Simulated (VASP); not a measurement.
# SnO (P4/nmm) in VASP: a series of runs

Runs on SnO. Level: PBEsol. Tasks: single point.

Program: VASP 6.6.1. These are calculated values, not measurements. Logs are shortened: lines on timing, memory, paths and dates and some standing lists are left out, and cuts for length are marked.

## 1. The cell of the first run

The structure is tetragonal, space group P4/nmm (No. 129). The conventional cell has a = 3.483 Å, b = 3.483 Å, c = 5.216 Å, α = 90.00°, β = 90.00°, γ = 90.00°. Within 2.8 Å of Sn (site symmetry 4mm) lie 4 O at 2.15 Å. Within 2.8 Å of O (site symmetry -4m2) lie 4 Sn at 2.15 Å and 4 O at 2.46 Å.

## 2. Single point, PBEsol (15.81 Å³/atom)

INCAR

```
SYSTEM = SnO
PREC = Accurate ; ENCUT = 520
EDIFF = 1E-6 ; ISMEAR = 0
SIGMA = 0.15 ; LREAL = .False.
LASPH = .True. ; NELM = 60
ALGO = Fast ; ISIF = 2
LWAVE = .False. ; LCHARG = .False.
GGA = PS ; NBANDS = 28
```

KPOINTS

```
regular mesh
0
Gamma
  12 12 10
  0 0 0
```

POSCAR

```
SnO
1.0
    3.4825869220      0.0000000000      0.0000000000
    0.0000000000      3.4825869220      0.0000000000
    0.0000000000      0.0000000000      5.2155221744
Sn O
2 2
Direct
    0.0000000000      0.5000000000      0.2425296443
    0.5000000000      0.0000000000      0.7574703557
    0.0000000000      0.0000000000      0.0000000000
    0.5000000000      0.5000000000      0.0000000000
```

Potentials or basis: VASP PAW PBE potentials, release 64 (Sn_d, O).

Started as:

```bash
> cat potpaw_PBE.64/Sn_d/POTCAR potpaw_PBE.64/O/POTCAR > POTCAR
> mpirun -np 1 vasp_std > vasp.out
```

OUTCAR:

```text
SYSTEM = SnO
   PREC = Accurate
   ENCUT = 520
   EDIFF = 1E-6
   ISMEAR = 0
   LREAL = .False.
   LASPH = .True.
   NELM = 60
   ISIF = 2
   GGA = PS

 ion  position               nearest neighbor table
   1  0.000  0.500  0.243-   3 2.15   4 2.15   3 2.15   4 2.15   2 3.53   2 3.53   2 3.53   2 3.53
                             2 3.64   2 3.64   2 3.64   2 3.64
   2  0.500  0.000  0.757-   3 2.15   4 2.15   4 2.15   3 2.15   1 3.53   1 3.53   1 3.53   1 3.53
                             1 3.64   1 3.64   1 3.64   1 3.64
   3  0.000  0.000  0.000-   1 2.15   2 2.15   1 2.15   2 2.15
   4  0.500  0.500  0.000-   1 2.15   2 2.15   2 2.15   1 2.15

  LATTYP: Found a simple tetragonal cell.
 ALAT       =     3.4825869220
 C/A-ratio  =     1.4976000000

  Lattice vectors:

 A1 = (   3.4825869220,   0.0000000000,   0.0000000000)
 A2 = (   0.0000000000,   3.4825869220,   0.0000000000)
 A3 = (   0.0000000000,   0.0000000000,   5.2155221744)

Analysis of symmetry for initial positions (statically):
=====================================================================
 Subroutine PRICEL returns:
 Original cell was already a primitive cell.

 Routine SETGRP: Setting up the symmetry group for a
 simple tetragonal supercell.

 Subroutine GETGRP returns: Found 16 space group operations
 (whereof  8 operations were pure point group operations)
 out of a pool of 16 trial point group operations.

The static configuration has the point symmetry D_2d.
 The point group associated with its full space group is D_4h.

Analysis of symmetry for dynamics (positions and initial velocities):
=====================================================================
 Subroutine PRICEL returns:
 Original cell was already a primitive cell.

 Routine SETGRP: Setting up the symmetry group for a
 simple tetragonal supercell.

 Subroutine GETGRP returns: Found 16 space group operations
 (whereof  8 operations were pure point group operations)
 out of a pool of 16 trial point group operations.

The dynamic configuration has the point symmetry D_2d.
 The point group associated with its full space group is D_4h.

 Subroutine INISYM returns: Found 16 space group operations
 (whereof  8 operations are pure point group operations),
 and found     1 'primitive' translations

----------------------------------------------------------------------------------------

                                     Primitive cell
[... 95 lines left out ...]
   EDIFF  = 0.1E-05   stopping-criterion for ELM
   LREAL  =      F    real-space projection
   EDIFFG = 0.1E-04   stopping-criterion for IOM
   NSW    =      0    number of steps for IOM
   IBRION =     -1    ionic relax: 0-MD 1-quasi-New 2-CG
   NFREE  =      0    steps in history (QN), initial steepest desc. (CG)
   ISIF   =      2    stress and relaxation
   ISYM   =      2    0-nonsym 1-usesym 2-fastsym
   POTIM  = 0.5000    time-step for ionic-motion
   TEBEG  =    0.0;   TEEND  =   0.0 temperature during run
   PSTRESS=    0.0 pullay stress
   NELECT =      40.0000    total number of electrons
   NUPDOWN=      -1.0000    fix difference up-down
   EMIN   =  10.00;   EMAX   =-10.00  energy-range for DOS
   EFERMI =   0.00;   METHOD = LEGACY
   ISMEAR =     0;   SIGMA  =   0.15  broadening in eV -4-tet -1-fermi 0-gaus
   EFERMI_NEDOS =   21; number of points for ismear=-14 and -15
   IALGO  =     68    algorithm
   IMIX   =      4    mixing-type and parameters
     AMIX     =   0.40;   BMIX     =  1.00
     AMIX_MAG =   1.60;   BMIX_MAG =  1.00
  volume/ion in A,a.u.               =      15.81       106.72
  Fermi-wavevector in a.u.,A,eV,Ry     =   1.405166  2.655378 26.864582  1.974491
  Thomas-Fermi vector in A             =   2.527654
   LORBIT       =      0    0 simple, 1 ext, 2 COOP (PROOUT), +10 PAW based schemes
   GGA     = PS    functional components
   LHFCALC =     F    Hartree Fock is set to
   AEXX    =    0.0000 exact exchange contribution
   IVDW    =     0    specifies the selected vdW correction
   LEPSILON=     F    determine dielectric tensor
   LRPA    =     F    only Hartree local field effects (RPA)
 non-spin polarized calculation
 RMM-DIIS sequential band-by-band and
 Gauss-broadening in eV      SIGMA  =   0.15
  energy-cutoff  :      520.00
  volume of cell :       63.26
 maximum number of plane-waves:      1755
 NGX is ok and might be reduce to    28

 number of electron      39.9999998 magnetization

 Free energy of the ion-electron system (eV)
  ---------------------------------------------------
  ext. energy  EPLUGINS =         0.00000000
  ---------------------------------------------------
  free energy    TOTEN  =       -23.52465088 eV

  energy without entropy =      -23.52010464  energy(sigma->0) =      -23.52237776

 E-fermi :   8.5294     XC(G=0): -11.0041

 val. band max:        8.4992229762   @ k =   0.4167   0.4167   0.1000
 cond. band min:       8.5368508842   @ k =   0.5000   0.4167   0.1000
 fundamental gap:      0.0376279080
 Fermi energy:         8.5294032622

 k-point     1 :       0.0000    0.0000    0.0000
  band No.  band energies     occupation
      1     -13.8297      2.00000
      2     -13.3553      2.00000
      3     -13.2370      2.00000
      4     -13.2370      2.00000
      5     -13.1830      2.00000
      6     -13.1575      2.00000
[... 733 lines left out ...]
     27      16.7970      0.00000
     28      17.4099      0.00000

 [... further k-points ...]

------------------------ aborting loop because EDIFF is reached ----------------------------------------

  FORCE on cell =-STRESS in cart. coord.  units (eV):
  Direction    XX          YY          ZZ          XY          YZ          ZX
  --------------------------------------------------------------------------------------
  -------------------------------------------------------------------------------------
  Total        8.0119794      8.0119794     -0.2935626      0.0000000      0.0000000      0.0000000
  in kB      202.9311320    202.9311320     -7.4354910      0.0000000      0.0000000      0.0000000
  external PRESSURE =     132.8089243 kB  Pullay stress =       0.0000000 kB

 VOLUME and BASIS-vectors are now :
 -----------------------------------------------------------------------------
  energy-cutoff  :      520.00
  volume of cell :       63.26
      direct lattice vectors                 reciprocal lattice vectors
     3.482586922  0.000000000  0.000000000     0.287142869  0.000000000  0.000000000
     0.000000000  3.482586922  0.000000000     0.000000000  0.287142869  0.000000000
     0.000000000  0.000000000  5.215522174     0.000000000  0.000000000  0.191735356

 POSITION                                       TOTAL-FORCE (eV/Angst)
 -----------------------------------------------------------------------------------
      0.00000      1.74129      1.26492         0.000000     -0.000000      0.082483
      1.74129      0.00000      3.95060         0.000000     -0.000000     -0.082483
      0.00000      0.00000      0.00000         0.000000     -0.000000      0.000000
      1.74129      1.74129      0.00000         0.000000      0.000000      0.000000
 -----------------------------------------------------------------------------------
    total drift:                                0.000000      0.000000      0.000000

  FREE ENERGIE OF THE ION-ELECTRON SYSTEM (eV)
  ---------------------------------------------------
  free  energy   TOTEN  =       -23.5246508809 eV

  energy  without entropy=      -23.5201046378  energy(sigma->0) =      -23.52237776
```

Wall time 5.1 min (1 thread of Oxide Virtual Turin-like, shared host); peak memory 0.32 GiB.

Results:

```
Free energy            : -23.5247 eV
Pressure               : 13.3 GPa
Largest force          : 0.082 eV/Å
Band gap on the k mesh : zero (bands 20 and 21 overlap by 0.83 eV)
```

Forces on the atoms (eV/Å):
```
Sn   0.000  0.000  0.082
Sn   0.000  0.000 -0.082
O    0.000  0.000  0.000
O    0.000  0.000  0.000
```

Stress tensor (GPa, compression positive):
```
20.29  0.00  0.00
 0.00 20.29  0.00
 0.00  0.00 -0.74
```

Levels at points of the mesh, in eV from the Fermi level:
| k point | band 16 | band 17 | band 18 | band 19 | band 20 | band 21 | band 22 | band 23 | band 24 | band 25 |
| --- | --- | --- | --- | --- | --- | --- | --- | --- | --- | --- |
| (0.00, 0.00, 0.00) | -6.77 | -4.01 | -2.81 | -2.81 | 0.34 | 3.14 | 4.12 | 5.13 | 5.13 | 5.55 |
| (0.50, 0.00, 0.00) | -5.93 | -5.00 | -5.00 | -3.56 | -3.56 | 2.58 | 2.58 | 6.75 | 6.75 | 6.92 |
| (0.50, 0.50, 0.00) | -6.27 | -2.23 | -2.23 | -2.10 | -2.10 | -0.49 | -0.49 | 3.55 | 3.55 | 6.19 |
| (0.00, 0.00, 0.50) | -4.03 | -3.85 | -3.68 | -2.82 | -2.82 | 3.07 | 3.33 | 3.33 | 5.13 | 7.56 |
| (0.50, 0.00, 0.50) | -5.98 | -4.98 | -4.98 | -2.44 | -2.44 | 1.62 | 1.62 | 6.36 | 6.36 | 7.40 |
| (0.50, 0.50, 0.50) | -6.61 | -2.81 | -2.81 | -2.10 | -2.10 | 1.68 | 1.68 | 3.09 | 3.09 | 5.84 |

Caveat: the stress differs along the axes, from -1 to 20 GPa; the PAW data sets were made with another functional, which shifts forces and pressure a little; spin-orbit coupling is left out, which moves the levels of the heavy elements.

## 3. Single point, PBEsol (15.81 Å³/atom)

INCAR

```
SYSTEM = SnO
PREC = Accurate
ENCUT = 520
EDIFF = 1E-6
ISMEAR = 0
SIGMA = 0.15
LREAL = .FALSE.
LASPH = .TRUE.
NELM = 60
ALGO = Fast
ISIF = 2
LWAVE = .FALSE.
LCHARG = .FALSE.
GGA = PS
NBANDS = 28
```

KPOINTS

```
regular mesh
0
G
  12 12 10
  0 0 0
```

POSCAR

```
SnO
1.0
    3.6263091335      0.0000000000      0.0000000000
    0.0000000000      3.6263091335      0.0000000000
    0.0000000000      0.0000000000      4.8102990656
Sn O
2 2
Direct
    0.0000000000      0.5000000000      0.2425296443
    0.5000000000      0.0000000000      0.7574703557
    0.0000000000      0.0000000000      0.0000000000
    0.5000000000      0.5000000000      0.0000000000
```

Potentials or basis: VASP PAW PBE potentials, release 64 (Sn_d, O).

Started as:

```bash
> cat potpaw_PBE.64/Sn_d/POTCAR potpaw_PBE.64/O/POTCAR > POTCAR
> mpirun -np 1 vasp_std > vasp.out
```

It took 4 min on 1 thread of Oxide Virtual Turin-like, shared host; peak memory 0.31 GiB.

Results (log left out):

```
Free energy            : -23.9684 eV
Pressure               : 11.2 GPa
Largest force          : 1.178 eV/Å
Band gap on the k mesh : zero (bands 20 and 21 overlap by 0.73 eV)
```

Forces on the atoms (eV/Å):
```
Sn   0.000  0.000  1.178
Sn   0.000  0.000 -1.178
O    0.000  0.000  0.000
O    0.000  0.000  0.000
```

Stress tensor (GPa, compression positive):
```
13.66  0.00  0.00
 0.00 13.66  0.00
 0.00  0.00  6.31
```

Levels at points of the mesh, in eV from the Fermi level:
```csv
k point,band 17,band 18,band 19,band 20,band 21,band 22,band 23,band 24
"(0.00, 0.00, 0.00)",-4.25,-3.66,-3.66,0.22,2.47,4.06,4.65,4.65
"(0.50, 0.00, 0.00)",-5.61,-5.61,-3.47,-3.47,3.08,3.08,6.14,6.14
"(0.50, 0.50, 0.00)",-2.95,-2.95,-2.25,-2.25,-0.51,-0.51,3.90,3.90
"(0.00, 0.00, 0.50)",-3.68,-3.68,-3.20,-3.04,1.84,2.73,2.73,3.98
"(0.50, 0.00, 0.50)",-5.58,-5.58,-2.30,-2.30,2.36,2.36,5.59,5.59
"(0.50, 0.50, 0.50)",-3.09,-3.09,-2.95,-2.95,1.82,1.82,3.88,3.88
```

Caveat: the stress differs along the axes, from 6 to 14 GPa; semilocal functionals underestimate gaps, and a narrow one can read as zero; the PAW data sets were made with another functional, which shifts forces and pressure a little; spin-orbit coupling is left out, which moves the levels of the heavy elements.

## 4. Single point, PBEsol (15.81 Å³/atom)

INCAR

```
SYSTEM = SnO
ALGO = Fast
EDIFF = 1E-6
ENCUT = 520
GGA = PS
ISIF = 2
ISMEAR = 0
LASPH = .True.
LCHARG = .False.
LREAL = .False.
LWAVE = .False.
NBANDS = 28
NELM = 80
PREC = Accurate
SIGMA = 0.15
```

KPOINTS

```
k-points
0
Gamma
  12 12 10
  0 0 0
```

POSCAR

```
SnO
1.0
    3.7759069760      0.0000000000      0.0000000000
    0.0000000000      3.7759069760      0.0000000000
    0.0000000000      0.0000000000      4.4366906968
Sn O
2 2
Direct
    0.0000000000      0.5000000000      0.2425296443
    0.5000000000      0.0000000000      0.7574703557
    0.0000000000      0.0000000000      0.0000000000
    0.5000000000      0.5000000000      0.0000000000
```

Started as:

```bash
> cat potpaw_PBE.64/Sn_d/POTCAR potpaw_PBE.64/O/POTCAR > POTCAR
> mpirun -np 1 vasp_std > vasp.out
```

It took 4.2 min on 1 thread of Oxide Virtual Turin-like, shared host; peak memory 0.31 GiB.

It converged, with:

| Quantity | Value |
| --- | --- |
| Free energy | -24.0423 eV |
| Pressure | 8.8 GPa |
| Largest force | 1.495 eV/Å |
| Band gap on the k mesh | zero (bands 20 and 21 overlap by 0.07 eV) |

Forces in eV/Å, atoms in the order of the input:
```
Sn   0.000  0.000  1.495
Sn   0.000  0.000 -1.495
O    0.000  0.000  0.000
O    0.000  0.000  0.000
```

Stress tensor (GPa, compression positive):
```
 8.14  0.00  0.00
 0.00  8.14  0.00
 0.00  0.00 10.20
```

Levels at points of the mesh, in eV from the Fermi level:
| k point | band 17 | band 18 | band 19 | band 20 | band 21 | band 22 | band 23 | band 24 |
| --- | --- | --- | --- | --- | --- | --- | --- | --- |
| (0.00, 0.00, 0.00) | -3.90 | -3.84 | -3.84 | -0.23 | 2.21 | 4.60 | 4.60 | 4.94 |
| (0.50, 0.00, 0.00) | -5.48 | -5.48 | -2.90 | -2.90 | 3.67 | 3.67 | 5.99 | 5.99 |
| (0.50, 0.50, 0.00) | -3.10 | -3.10 | -1.78 | -1.78 | -0.20 | -0.20 | 4.78 | 4.78 |
| (0.00, 0.00, 0.50) | -3.86 | -3.86 | -2.51 | -2.10 | 1.16 | 2.57 | 2.57 | 3.23 |
| (0.50, 0.00, 0.50) | -5.53 | -5.53 | -1.76 | -1.76 | 2.96 | 2.96 | 5.25 | 5.25 |
| (0.50, 0.50, 0.50) | -3.11 | -3.11 | -2.99 | -2.99 | 2.43 | 2.43 | 4.72 | 4.72 |

Caveat: the cell stands under pressure; semilocal functionals underestimate gaps, and a narrow one can read as zero; the PAW data sets were made with another functional, which shifts forces and pressure a little; spin-orbit coupling is left out, which moves the levels of the heavy elements.

## 5. Single point, PBEsol (15.81 Å³/atom)

INCAR

```
PREC = Accurate
ENCUT = 520
EDIFF = 1E-6
ISMEAR = 0
SIGMA = 0.15
LREAL = False
LASPH = True
NELM = 100
ALGO = Fast
ISIF = 2
LWAVE = False
LCHARG = False
GGA = PS
NBANDS = 28
```

KPOINTS

```
regular mesh
0
Gamma
  12 12 10
```

POSCAR

```
SnO
1.0
    3.5536846131      0.0000000000      0.0000000000
    0.0000000000      3.5536846131      0.0000000000
    0.0000000000      0.0000000000      5.0089184621
Sn O
2 2
Direct
    0.0000000000      0.5000000000      0.2425296443
    0.5000000000      0.0000000000      0.7574703557
    0.0000000000      0.0000000000      0.0000000000
    0.5000000000      0.5000000000      0.0000000000
```

Started as:

```bash
> cat potpaw_PBE.64/Sn_d/POTCAR potpaw_PBE.64/O/POTCAR > POTCAR
> mpirun -np 1 vasp_std > vasp.out
```

It took 4.5 min on 1 thread of Oxide Virtual Turin-like, shared host; peak memory 0.32 GiB.

Results (log left out):

| Quantity | Value |
| --- | --- |
| Free energy | -23.8011 eV |
| Pressure | 12.3 GPa |
| Largest force | 0.731 eV/Å |
| Band gap on the k mesh | zero (bands 20 and 21 overlap by 0.90 eV) |

Forces in eV/Å, atoms in the order of the input:
```
Sn   0.000  0.000  0.731
Sn   0.000  0.000 -0.731
O    0.000  0.000  0.000
O    0.000  0.000  0.000
```

Stress tensor (GPa, compression positive):
```
16.84  0.00  0.00
 0.00 16.84  0.00
 0.00  0.00  3.10
```

Levels at points of the mesh, in eV from the Fermi level:
| k point | band 17 | band 18 | band 19 | band 20 | band 21 | band 22 | band 23 | band 24 |
| --- | --- | --- | --- | --- | --- | --- | --- | --- |
| (0.00, 0.00, 0.00) | -4.20 | -3.32 | -3.32 | 0.36 | 2.78 | 3.93 | 4.84 | 4.84 |
| (0.50, 0.00, 0.00) | -5.39 | -5.39 | -3.58 | -3.58 | 2.81 | 2.81 | 6.39 | 6.39 |
| (0.50, 0.50, 0.00) | -2.61 | -2.61 | -2.30 | -2.30 | -0.54 | -0.54 | 3.66 | 3.66 |
| (0.00, 0.00, 0.50) | -3.58 | -3.35 | -3.34 | -3.34 | 2.39 | 2.97 | 2.97 | 4.51 |
| (0.50, 0.00, 0.50) | -5.36 | -5.36 | -2.42 | -2.42 | 1.99 | 1.99 | 5.92 | 5.92 |
| (0.50, 0.50, 0.50) | -2.99 | -2.99 | -2.61 | -2.61 | 1.69 | 1.69 | 3.47 | 3.47 |

Caveat: the stress differs along the axes, from 3 to 17 GPa; the PAW data sets were made with another functional, which shifts forces and pressure a little; spin-orbit coupling is left out, which moves the levels of the heavy elements.

## 6. The runs side by side

| cell | gap on the mesh (eV) | pressure (GPa) | largest force (eV/Å) |
| --- | --- | --- | --- |
| a = 3.483, b = 3.483, c = 5.216 Å, 4 atoms | none | 13.3 | 0.08 |
| a = 3.626, b = 3.626, c = 4.810 Å, 4 atoms | none | 11.2 | 1.18 |
| a = 3.776, b = 3.776, c = 4.437 Å, 4 atoms | none | 8.8 | 1.50 |
| a = 3.554, b = 3.554, c = 5.009 Å, 4 atoms | none | 12.3 | 0.73 |

Alike in all rows: task single point; level PBEsol; potentials or basis VASP PAW PBE potentials, release 64 (Sn_d, O); no spin polarisation; k mesh 12 × 12 × 10; cutoff (eV) 520; smearing gaussian 0.15 eV.

Caveats: the PAW data sets were made with another functional, which shifts forces and pressure a little; spin-orbit coupling is left out, which moves the levels of the heavy elements; semilocal functionals underestimate gaps, and a narrow one can read as zero (at least some runs); the stress differs along the axes, from -1 to 20 GPa (at least some runs); the stress differs along the axes, from 6 to 14 GPa (at least some runs); the cell stands under pressure (at least some runs); the stress differs along the axes, from 3 to 17 GPa (at least some runs).

Total energies depend on the potentials used, so only differences within one code and one set of settings carry meaning.

The gap in the log of VASP goes by the Fermi energy; the results here count the filled bands.